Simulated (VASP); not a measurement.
Pt, 1 atom in the cell. It takes space group Fm-3m (No. 225, cubic). The conventional cell has a = 3.970 Å, b = 3.970 Å, c = 3.970 Å, α = 90.00°, β = 90.00°, γ = 90.00°. Pt (site symmetry m-3m) has 12 Pt at 2.81 Å within 3.7 Å. 

| Quantity | Value |
| --- | --- |
| Program | VASP 6.6.1 |
| Task | single point |
| Functional | PBE |
| Potentials or basis | VASP PAW PBE potentials, release 64 (Pt) |
| Cutoff | 500 eV |
| k mesh | 18 × 18 × 18 |
| Occupations | gaussian, width 0.1 eV |
| Spin | no spin polarisation |
| Dipole correction | no |
| Further INCAR settings | ALGO = Normal; EDIFF = 1e-06; NBANDS = 11 |

Potentials or basis: VASP PAW PBE potentials, release 64 (Pt).

Command:

```sh
$ cat potpaw_PBE.64/Pt/POTCAR > POTCAR
$ mpirun -np 1 vasp_std > vasp.out
```

Hardware: 1 thread of Intel Xeon 8481C (shared host).

How long does it take, and how much memory?

Run time: 19 s on 1 thread of Intel Xeon 8481C, with other jobs on the host, peak memory 0.15 GiB. Counts: scf iterations 11, k points 195.
